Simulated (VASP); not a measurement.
# Gd: single point with PBEsol+D3(BJ)

The system is Gd.

```xyz
1
Lattice="-2.0250 2.0250 2.0250 2.0250 -2.0250 2.0250 2.0250 2.0250 -2.0250" Properties=species:S:1:pos:R:3 pbc="T T T"
Gd    0.0000    0.0000    0.0000
```

This isn't the form of Gd at room conditions, which is hcp.

| Quantity | Value |
| --- | --- |
| Program | VASP 6.6.1 |
| Task | single point |
| Functional | PBEsol |
| Dispersion | D3(BJ) |
| Potentials or basis | VASP PAW PBE potentials, release 64 (Gd) |
| Cutoff | 600 eV |
| k mesh | 8 × 8 × 8 |
| Occupations | fermi-dirac, width 0.1 eV |
| Spin | collinear spin, ferromagnetic start |
| Starting moments | [7.0] μB |

```json
{"Pressure": "-4.5 GPa", "Net moment": "7.63 μB per cell", "Site moments": "Gd +7.00 μB", "Valence electrons inside the program's atomic spheres": "Gd 15.19", "Dispersion energy per atom": "-0.497 eV"}
```

Levels at points of the mesh, in eV from the Fermi level:
Spin up:
```tsv
k point	band 9	band 10	band 11	band 12	band 13	band 14	band 15	band 16	band 17	band 18
(0.00, 0.00, 0.00)	-4.60	-4.60	-4.60	-4.57	1.29	1.29	1.29	3.53	3.53	10.40
(0.50, 0.00, 0.00)	-4.61	-4.61	-4.59	-2.43	-0.30	1.10	3.41	4.20	6.16	8.31
(0.50, 0.50, 0.50)	-4.58	-4.58	-4.58	-1.91	-1.91	5.49	5.49	5.49	5.87	5.87
```
Spin down:
| k point | band 3 | band 4 | band 5 | band 6 | band 7 | band 8 |
| --- | --- | --- | --- | --- | --- | --- |
| (0.00, 0.00, 0.00) | -19.82 | -19.82 | -4.18 | 0.43 | 0.43 | 0.43 |
| (0.50, 0.00, 0.00) | -20.09 | -19.83 | -1.51 | 0.44 | 0.49 | 0.56 |
| (0.50, 0.50, 0.50) | -20.40 | -20.40 | -1.08 | -1.08 | 0.48 | 0.55 |

It took 100 s on 1 thread of Intel Xeon 8481C, on a shared host, peak memory 0.21 GiB.

Caveat: three body term missing; the cell stands under tension; the PAW data sets were made with another functional, which shifts forces and pressure a little; spin-orbit coupling is left out, which moves the levels of the heavy elements; semilocal functionals describe open f shells poorly, which spoils levels, moments and volumes. The state reached can hang on the start; a lower one may exist.
